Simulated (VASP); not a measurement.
Set up this calculation in VASP 6.6.1, as the native input.

* Task: single point
* Functional: PBE
* Potentials or basis: VASP PAW PBE potentials, release 64 (Na_pv, Rh_pv)
* Cutoff: 500 eV
* k mesh: 8 × 8 × 4
* Occupations: gaussian, width 0.1 eV
* Spin: collinear spin, ferromagnetic start
* Starting moments: [0.0, 1.0] μB
* Dipole correction: no
* Further INCAR settings: ALGO = Normal; EDIFF = 1e-06; NBANDS = 22

The structure of NaRh lies in POSCAR:

```
NaRh
1.0
    1.4090436752     -2.3381002647      0.0000000000
    1.4090436752      2.3381002647      0.0000000000
    0.0000000000      0.0000000000      5.0370035938
Na Rh
1 1
Direct
    0.5000000000      0.5000000000      0.5000000000
    0.0000000000      0.0000000000      0.0000000000
```

One way to write it, as run:

INCAR

```
SYSTEM = NaRh
  PREC = Accurate
  ENCUT = 500
  EDIFF = 1E-6
  ISMEAR = 0
  SIGMA = 0.1
  LREAL = .FALSE.
  LASPH = .TRUE.
  NELM = 200
  ALGO = Normal
  ISIF = 2
  LWAVE = .FALSE.
  LCHARG = .TRUE.
  ISPIN = 2
  MAGMOM = 0 1
  LORBIT = 11
  LMAXMIX = 4
  GGA = PE
  LELF = .TRUE.
  LVHAR = .TRUE.
  NBANDS = 22
  GGA_COMPAT = .FALSE.
```

KPOINTS

```
Automatic mesh
0
G
  8 8 4
  0 0 0
```

Potentials or basis: VASP PAW PBE potentials, release 64 (Na_pv, Rh_pv).

Launch:

```console
$ cat potpaw_PBE.64/Na_pv/POTCAR potpaw_PBE.64/Rh_pv/POTCAR > POTCAR
$ mpirun -np 1 vasp_std > vasp.out
```

Results of the run:

The pressure is 0.5 GPa, the net moment is 0.20 μB per cell and the site moments are Na -0.00; Rh +0.21 μB. The valence electrons inside the program's atomic spheres are Na 6.13; Rh 13.69.

Caveat: a moment this small can come from the mesh or the smearing.

Wall time 81 s on 1 thread of Intel(R) Xeon(R) Processor (Emerald Rapids), on a shared host, peak memory 0.2 GiB.
